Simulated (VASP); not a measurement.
## MoSe: single point with PBE

Crystal: MoSe.

```
Mo Se
1.0
     0.00000    2.83929    2.83929
     2.83929    0.00000    2.83929
     2.83929    2.83929    0.00000
Mo Se
1 1
Direct
  0.00000 0.00000 0.00000
  0.25000 0.25000 0.25000
```

- Program: VASP 6.6.1
- Task: single point
- Functional: PBE
- Potentials or basis: VASP PAW PBE potentials, release 64 (Mo_sv, Se)
- Cutoff: 520 eV
- k mesh: 12 × 12 × 12
- Occupations: gaussian, width 0.1 eV
- Spin: collinear spin
- Starting moments: [1.13, 0.0] μB
- Fixed moment: 1.5 μB

The pressure is 1.2 GPa. The net moment is 1.50 μB per cell and the site moments are Mo +1.29; Se -0.01 μB. The valence electrons inside the program's atomic spheres are Mo 12.42; Se 3.98.

Wall time 120 s on 1 thread of Intel(R) Xeon(R) Platinum 8488C (Sapphire Rapids), on a shared host, peak memory 0.25 GiB.

Caveat: the total moment is fixed, so each spin has its own Fermi level and the state may be an excited one.
